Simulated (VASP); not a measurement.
Set up this calculation in VASP 6.6.1, as the native input.

```
Task                   : single point
Functional             : PBE
Dispersion             : D3(BJ)
Potentials or basis    : VASP PAW PBE potentials, release 64 (Al, N)
Cutoff                 : 520 eV
k mesh                 : 9 × 9 × 1
Occupations            : gaussian, width 0.05 eV
Spin                   : no spin polarisation
Dipole correction      : yes
Further INCAR settings : ALGO = Normal; EDIFF = 1e-06; NBANDS = 16; NELMDL = -8
```

The structure of AlN lies in POSCAR:

```
AlN
1.0
    3.1210850460      0.0000000000      0.0000000000
   -1.5605425230      2.7029389372      0.0000000000
    0.0000000000      0.0000000000     17.5000000000
Al N
2 2
Direct
    0.3333333333      0.6666666667      0.2571428571
    0.5000000000      1.0000000000      0.5057142857
    0.6666666667      0.3333333333      0.2571428571
    0.8333333333      0.6666666667      0.5057142857
```

This cell differs from its parent crystal: layers slid over each other.

The input as run:

INCAR

```
PREC = Accurate
ENCUT = 520
EDIFF = 1E-6
ISMEAR = 0
SIGMA = 0.05
LREAL = F
LASPH = T
NELM = 120
ALGO = Normal
ISIF = 2
LWAVE = F
LCHARG = T
LDIPOL = T
IDIPOL = 3
DIPOL = 0.5 0.5 0.381
GGA = PE
IVDW = 12
LELF = T
LVHAR = T
LVACPOTAV = T
NBANDS = 16
GGA_COMPAT = F
NELMDL = -8
```

KPOINTS

```
regular mesh
0
Gamma
  9 9 1
```

Potentials or basis: VASP PAW PBE potentials, release 64 (Al, N).

The run is started by

```console
$ cat potpaw_PBE.64/Al/POTCAR potpaw_PBE.64/N/POTCAR > POTCAR
$ mpirun -np 1 vasp_std > vasp.out
```

Results of the run:

```
Largest force              : 0.080 eV/Å
Band gap on the k mesh     : 2.48 eV (least direct gap 3.24 eV)
Dispersion energy per atom : -0.117 eV
```

Caveat: the cell differs from its parent crystal (layers slid over each other).

It took 84 s on 1 thread of Intel Xeon 8481C, with other jobs on the host, peak memory 0.29 GiB.
